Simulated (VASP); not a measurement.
# Co: single point with r2SCAN

The system is Co.

```
CELL_PARAMETERS angstrom
-2.47240 0.00000 0.00000
0.00000 0.00000 -4.01631
0.00000 -4.28232 0.00000
ATOMIC_POSITIONS crystal
Co 0.00000 0.75000 0.66667
Co 0.50000 0.25000 0.83333
Co 0.50000 0.75000 0.16667
Co 0.00000 0.25000 0.33333
```

```yaml
Program: VASP 6.6.1
Task: single point
Functional: r2SCAN
Potentials_or_basis: VASP PAW PBE potentials, release 64 (Co)
Cutoff: 520 eV
k_mesh: 14 × 10 × 8
Occupations: gaussian, width 0.05 eV
Spin: collinear spin, antiferromagnetic start
Starting_moments: "[1.5, -1.5, -1.5, 1.5] μB"
Dipole_correction: no
Further_INCAR_settings: ALGO = Normal; EDIFF = 1e-06; NBANDS = 30
```

| Quantity | Value |
| --- | --- |
| Pressure | -15.9 GPa |
| Largest force | 0.003 eV/Å |
| Band gap on the k mesh | zero (filled and empty bands overlap) |
| Net moment | 0.00 μB per cell |
| Valence electrons inside the program's atomic spheres | Co 8.36 |

Forces in eV/Å, atoms in the order of the input:
```
Co   0.000  0.003  0.000
Co   0.000 -0.003  0.000
Co   0.000  0.003  0.000
Co   0.000 -0.003  0.000
```

Stress tensor (GPa, compression positive):
```
-15.07   0.00   0.00
  0.00 -15.31   0.00
  0.00   0.00 -17.35
```

Levels at points of the mesh, in eV from the Fermi level:
Spin up:
| k point | band 14 | band 15 | band 16 | band 17 | band 18 | band 19 | band 20 | band 21 | band 22 | band 23 |
| --- | --- | --- | --- | --- | --- | --- | --- | --- | --- | --- |
| (0.00, 0.00, 0.00) | -1.48 | -1.12 | -1.11 | -0.18 | 0.08 | 0.08 | 0.25 | 0.32 | 0.41 | 1.97 |
| (0.50, 0.00, 0.00) | -1.47 | -0.51 | -0.51 | 0.14 | 0.14 | 0.26 | 0.26 | 1.85 | 1.85 | 8.28 |
| (0.00, 0.50, 0.00) | -0.99 | -0.36 | -0.36 | -0.26 | -0.26 | -0.25 | -0.25 | 0.35 | 0.35 | 1.93 |
| (0.50, 0.50, 0.00) | -1.17 | -1.17 | -1.17 | 0.29 | 0.29 | 0.29 | 0.29 | 3.08 | 3.08 | 3.08 |
| (0.00, 0.00, 0.50) | -1.48 | -0.90 | -0.90 | -0.86 | -0.86 | -0.64 | -0.64 | 0.25 | 0.25 | 4.94 |
| (0.50, 0.00, 0.50) | -1.48 | 0.25 | 0.25 | 0.32 | 0.32 | 0.41 | 0.41 | 1.97 | 1.97 | 4.05 |
| (0.00, 0.50, 0.50) | -1.24 | -1.24 | -1.24 | -0.24 | -0.24 | -0.24 | -0.24 | 0.37 | 0.37 | 0.37 |
| (0.50, 0.50, 0.50) | -0.36 | -0.36 | -0.36 | 0.35 | 0.35 | 0.35 | 0.35 | 1.93 | 1.93 | 1.93 |
Spin down:
```
           k point  band 16  band 17  band 18  band 19  band 20  band 21
(0.00, 0.00, 0.00)    -1.11    -0.18     0.08     0.08     0.25     0.32
(0.50, 0.00, 0.00)    -0.51     0.14     0.14     0.26     0.26     1.85
(0.00, 0.50, 0.00)    -0.36    -0.26    -0.26    -0.25    -0.25     0.35
(0.50, 0.50, 0.00)    -1.17     0.29     0.29     0.29     0.29     3.08
(0.00, 0.00, 0.50)    -0.90    -0.86    -0.86    -0.64    -0.64     0.25
(0.50, 0.00, 0.50)     0.25     0.32     0.32     0.41     0.41     1.97
(0.00, 0.50, 0.50)    -1.24    -0.24    -0.24    -0.24    -0.24     0.37
(0.50, 0.50, 0.50)    -0.36     0.35     0.35     0.35     0.35     1.93
```

Wall time 20 min on 4 MPI ranks on Oxide Virtual Turin-like Processor, with other jobs on the host, peak memory 0.46 GiB a rank.

Caveat: the cell stands under tension; the moments typed at the start vanished in this run; the PAW data sets were made with another functional, which shifts forces and pressure a little.
